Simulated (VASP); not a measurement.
# W (R-3m) in VASP: single point with PBE

Aim: the single point of W with PBE.

All numbers are computed with VASP 6.6.1; they aren't measurements. Logs are shortened: lines on timing, memory, paths and dates and some standing lists are left out, and cuts for length are marked.

### Step 1. The cell of the first run

It takes space group R-3m (No. 166, trigonal). The conventional cell has a = 4.470 Å, b = 4.470 Å, c = 2.799 Å, α = 90.00°, β = 90.00°, γ = 120.00°. W (site symmetry -3m) has 14 W at 2.74 to 3.18 Å within 3.6 Å.

### Step 2. Single point, PBE

File INCAR:

```
PREC = Accurate
ENCUT = 500
EDIFF = 1E-6
ISMEAR = -1
SIGMA = 0.08
LREAL = False
LASPH = True
NELM = 120
ALGO = Normal
ISIF = 2
LWAVE = False
LCHARG = False
GGA = PE
NBANDS = 13
GGA_COMPAT = False
```

File KPOINTS:

```
regular mesh
0
Gamma
  14 14 14
```

File POSCAR:

```
W
1.0
   -1.5683871840      1.5922712528      1.5922712528
    1.5922712528     -1.5683871840      1.5922712528
    1.5922712528      1.5922712528     -1.5683871840
W
1
Direct
    0.0000000000      0.0000000000      0.0000000000
```

Potentials or basis: VASP PAW PBE potentials, release 64 (W_sv).

On the command line:

```bash
$ cat potpaw_PBE.64/W_sv/POTCAR > POTCAR
$ mpirun -np 1 vasp_std > vasp.out
```

OUTCAR:

```text
PREC = Accurate
   ENCUT = 500
   EDIFF = 1E-6
   ISMEAR = -1
   LREAL = False
   LASPH = True
   NELM = 120
   ISIF = 2
   GGA = PE

 ion  position               nearest neighbor table
   1  0.000  0.000  0.000-

  LATTYP: Found a trigonal (rhomboedric) cell.
 ALAT       =     2.7441745287
 COS(alpha) =    -0.3265745861

  Lattice vectors:

 A1 = (  -1.5683871840,   1.5922712528,   1.5922712528)
 A2 = (   1.5922712528,  -1.5683871840,   1.5922712528)
 A3 = (   1.5922712528,   1.5922712528,  -1.5683871840)

Analysis of symmetry for initial positions (statically):
=====================================================================
 Subroutine PRICEL returns:
 Original cell was already a primitive cell.

 Routine SETGRP: Setting up the symmetry group for a
 trigonal (rhombohedral) supercell.

 Subroutine GETGRP returns: Found 12 space group operations
 (whereof 12 operations were pure point group operations)
 out of a pool of 12 trial point group operations.

The static configuration has the point symmetry D_3d.

Analysis of symmetry for dynamics (positions and initial velocities):
=====================================================================
 Subroutine PRICEL returns:
 Original cell was already a primitive cell.

 Routine SETGRP: Setting up the symmetry group for a
 trigonal (rhombohedral) supercell.

 Subroutine GETGRP returns: Found 12 space group operations
 (whereof 12 operations were pure point group operations)
 out of a pool of 12 trial point group operations.

The dynamic configuration has the point symmetry D_3d.

 Subroutine INISYM returns: Found 12 space group operations
 (whereof 12 operations are pure point group operations),
 and found     1 'primitive' translations

----------------------------------------------------------------------------------------

                                     Primitive cell

  volume of cell :      16.1450

  direct lattice vectors                    reciprocal lattice vectors
    -1.568387184  1.592271253  1.592271253    -0.004675711  0.311714060  0.311714060
     1.592271253 -1.568387184  1.592271253     0.311714060 -0.004675711  0.311714060
     1.592271253  1.592271253 -1.568387184     0.311714060  0.311714060 -0.004675711

  length of vectors
     2.744174529  2.744174529  2.744174529     0.440855048  0.440855048  0.440855048

  position of ions in fractional coordinates (direct lattice)
     0.000000000  0.000000000  0.000000000

  ion indices of the primitive-cell ions
   primitive index   ion index
                 1           1

----------------------------------------------------------------------------------------

 KPOINTS: regular mesh

Automatic generation of k-mesh.
 Grid dimensions read from file:
 generate k-points for:   14   14   14

 Generating k-lattice:

  Cartesian coordinates                     Fractional coordinates (reciprocal lattice)
    -0.000333979  0.022265290  0.022265290     0.071428571  0.000000000  0.000000000
     0.022265290 -0.000333979  0.022265290     0.000000000  0.071428571  0.000000000
     0.022265290  0.022265290 -0.000333979     0.000000000  0.000000000  0.071428571

  Length of vectors
     0.031489646  0.031489646  0.031489646

  Shift w.r.t. Gamma in fractional coordinates (k-lattice)
     0.000000000  0.000000000  0.000000000

 Subroutine IBZKPT returns following result:
 ===========================================

 Found    288 irreducible k-points:

 Following reciprocal coordinates:
            Coordinates               Weight
  0.000000  0.000000  0.000000      1.000000
  0.071429 -0.000000 -0.000000      6.000000
  0.142857 -0.000000 -0.000000      6.000000
  0.214286 -0.000000 -0.000000      6.000000
  0.285714 -0.000000 -0.000000      6.000000
  0.357143 -0.000000 -0.000000      6.000000
[... 16 lines left out ...]
  0.214286  0.142857 -0.000000     12.000000
  0.285714  0.142857 -0.000000     12.000000
 [... further k-points ...]
   k-points           NKPTS =    288   k-points in BZ     NKDIM =    288   number of bands    NBANDS=     13
   number of dos      NEDOS =    301   number of ions     NIONS =      1
   total plane-waves  NPLWV =   8000
   dimension x,y,z NGX =    20 NGY =   20 NGZ =   20
   dimension x,y,z NGXF=    40 NGYF=   40 NGZF=   40
   ions per type =               1
   NGX,Y,Z   is equivalent  to a cutoff of  12.12, 12.12, 12.12 a.u.
   NGXF,Y,Z  is equivalent  to a cutoff of  24.23, 24.23, 24.23 a.u.
 SYSTEM =  unknown system
   PREC   = accura    normal or accurate (medium, high low for compatibility)
   ISTART =      0    job   : 0-new  1-cont  2-samecut
   ICHARG =      2    charge: 1-file 2-atom 10-const
   ISPIN  =      1    spin polarized calculation?
   LNONCOLLINEAR =      F non collinear calculations
   LSORBIT =      F    spin-orbit coupling
   LASPH  =      T    aspherical Exc in radial PAW
   ENCUT  =  500.0 eV  36.75 Ry    6.06 a.u.   5.00  5.00  5.00*2*pi/ulx,y,z
   NELM   =    120;   NELMIN=  2; NELMDL= -5     # of ELM steps
   EDIFF  = 0.1E-05   stopping-criterion for ELM
   LREAL  =      F    real-space projection
   EDIFFG = 0.1E-04   stopping-criterion for IOM
   NSW    =      0    number of steps for IOM
   IBRION =     -1    ionic relax: 0-MD 1-quasi-New 2-CG
   NFREE  =      0    steps in history (QN), initial steepest desc. (CG)
   ISIF   =      2    stress and relaxation
   ISYM   =      2    0-nonsym 1-usesym 2-fastsym
   POTIM  = 0.5000    time-step for ionic-motion
   TEBEG  =    0.0;   TEEND  =   0.0 temperature during run
   PSTRESS=    0.0 pullay stress
   NELECT =      14.0000    total number of electrons
   NUPDOWN=      -1.0000    fix difference up-down
   EMIN   =  10.00;   EMAX   =-10.00  energy-range for DOS
   EFERMI =   0.00;   METHOD = LEGACY
   ISMEAR =    -1;   SIGMA  =   0.08  broadening in eV -4-tet -1-fermi 0-gaus
   EFERMI_NEDOS =   21; number of points for ismear=-14 and -15
   IALGO  =     38    algorithm
   IMIX   =      4    mixing-type and parameters
     AMIX     =   0.40;   BMIX     =  1.00
     AMIX_MAG =   1.60;   BMIX_MAG =  1.00
  volume/ion in A,a.u.               =      16.15       108.95
  Fermi-wavevector in a.u.,A,eV,Ry     =   1.561127  2.950101 33.158976  2.437116
  Thomas-Fermi vector in A             =   2.664238
   LORBIT       =      0    0 simple, 1 ext, 2 COOP (PROOUT), +10 PAW based schemes
   GGA     = PE    functional components
   LHFCALC =     F    Hartree Fock is set to
   AEXX    =    0.0000 exact exchange contribution
   IVDW    =     0    specifies the selected vdW correction
   LEPSILON=     F    determine dielectric tensor
   LRPA    =     F    only Hartree local field effects (RPA)
 non-spin polarized calculation
  energy-cutoff  :      500.00
  volume of cell :       16.15
 maximum number of plane-waves:       426
   NGX =  9   NGY =  9   NGZ =  9

 number of electron      14.0000000 magnetization

 Free energy of the ion-electron system (eV)
  ---------------------------------------------------
  ext. energy  EPLUGINS =         0.00000000
  ---------------------------------------------------
  free energy    TOTEN  =       -12.94932738 eV

  energy without entropy =      -12.93654081  energy(sigma->0) =      -12.94293410

 E-fermi :  11.2500     XC(G=0): -13.5378

 val. band max:       11.2049580271   @ k =  -0.4286   0.4286   0.0000
 cond. band min:      11.2691124435   @ k =   0.5000   0.4286   0.0714
 fundamental gap:      0.0641544164
 Fermi energy:        11.2499766950

 k-point     1 :       0.0000    0.0000    0.0000
  band No.  band energies     occupation
      1     -63.0347      2.00000
      2     -26.6605      2.00000
      3     -26.6020      2.00000
      4     -26.6020      2.00000
      5       1.6454      2.00000
      6       9.8357      2.00000
      7       9.8357      2.00000
      8      10.2415      1.99999
      9      13.4100      0.00000
     10      13.4100      0.00000
     11      25.5237      0.00000
     12      25.5237      0.00000
     13      25.9290      0.00000

 k-point     2 :       0.0714   -0.0000   -0.0000
  band No.  band energies     occupation
      1     -63.0289      2.00000
      2     -26.7117      2.00000
      3     -26.6326      2.00000
      4     -26.6025      2.00000
      5       1.8823      2.00000
      6       9.6990      2.00000
      7       9.8497      2.00000
      8      10.4025      1.99995
      9      13.2146      0.00000
     10      13.4175      0.00000
     11      25.8119      0.00000
     12      26.0796      0.00000
     13      26.2261      0.00000

 k-point     3 :       0.1429   -0.0000   -0.0000
  band No.  band energies     occupation
      1     -63.0127      2.00000
      2     -26.8780      2.00000
      3     -26.6926      2.00000
      4     -26.6040      2.00000
      5       2.5494      2.00000
      6       9.3377      2.00000
      7       9.6988      2.00000
      8      11.0194      1.89393
      9      12.8931      0.00000
     10      13.4569      0.00000
     11      26.2933      0.00000
     12      27.2655      0.00000
     13      27.3227      0.00000
[... 305 lines left out ...]
 k-point    23 :       0.2143    0.1429   -0.0000
  band No.  band energies     occupation
      1     -62.9546      2.00000
      2     -27.3902      2.00000
      3     -26.8932      2.00000
      4     -26.6822      2.00000
      5       4.9959      2.00000
      6       8.4147      2.00000
      7       8.7816      2.00000
      8      12.5815      0.00000
      9      14.1496      0.00000
     10      14.3901      0.00000
     11      25.1418      0.00000
     12      27.0194      0.00000
     13      30.0065      0.00000

 k-point    24 :       0.2857    0.1429   -0.0000
  band No.  band energies     occupation
      1     -62.9327      2.00000
      2     -27.5635      2.00000
      3     -26.9937      2.00000
      4     -26.6901      2.00000
      5       5.5643      2.00000
      6       8.0913      2.00000
      7       9.1943      2.00000
      8      12.9117      0.00000
      9      14.3200      0.00000
     10      15.9653      0.00000
     11      23.3223      0.00000
     12      25.4733      0.00000
     13      28.7407      0.00000

 [... further k-points ...]
[... 5 lines left out ...]
  --------------------------------------------------------------------------------------
  -------------------------------------------------------------------------------------
  Total        0.0594819      0.0594819      0.0594819     -0.2079860     -0.2079860     -0.2079860
  in kB        5.9027929      5.9027929      5.9027929    -20.6398478    -20.6398478    -20.6398478
  external PRESSURE =       5.9027929 kB  Pullay stress =       0.0000000 kB

 VOLUME and BASIS-vectors are now :
 -----------------------------------------------------------------------------
  energy-cutoff  :      500.00
  volume of cell :       16.15
      direct lattice vectors                 reciprocal lattice vectors
    -1.568387184  1.592271253  1.592271253    -0.004675711  0.311714060  0.311714060
     1.592271253 -1.568387184  1.592271253     0.311714060 -0.004675711  0.311714060
     1.592271253  1.592271253 -1.568387184     0.311714060  0.311714060 -0.004675711

 POSITION                                       TOTAL-FORCE (eV/Angst)
 -----------------------------------------------------------------------------------
      0.00000      0.00000      0.00000         0.000000      0.000000      0.000000
 -----------------------------------------------------------------------------------
    total drift:                                0.000000      0.000000      0.000000

  FREE ENERGIE OF THE ION-ELECTRON SYSTEM (eV)
  ---------------------------------------------------
  free  energy   TOTEN  =       -12.9493273780 eV

  energy  without entropy=      -12.9365408134  energy(sigma->0) =      -12.94293410
```

Wall time 23 s (1 thread of Intel Xeon 8481C, shared host); peak memory 0.17 GiB.

What came out:

| Property | Result |
| --- | --- |
| Free energy | -12.9493 eV |
| Pressure | 0.6 GPa |
| Band gap on the k mesh | zero (bands 7 and 8 overlap by 5.75 eV) |

Levels at points of the mesh, in eV from the Fermi level:
```tsv
k point	band 4	band 5	band 6	band 7	band 8	band 9	band 10	band 11
(0.00, 0.00, 0.00)	-37.85	-9.60	-1.41	-1.41	-1.01	2.16	2.16	14.27
(0.50, 0.00, 0.00)	-37.86	-6.24	-3.60	0.43	2.13	3.10	5.80	10.54
(0.50, 0.50, 0.00)	-37.89	-6.21	-3.52	0.67	1.94	2.87	6.01	10.91
(0.50, 0.50, 0.50)	-38.67	-5.76	-5.76	4.63	5.12	5.12	7.87	8.12
```

Caveat: spin-orbit coupling is left out, which moves the levels of the heavy elements.

The gap in the log of VASP goes by the Fermi energy; the results here count the filled bands.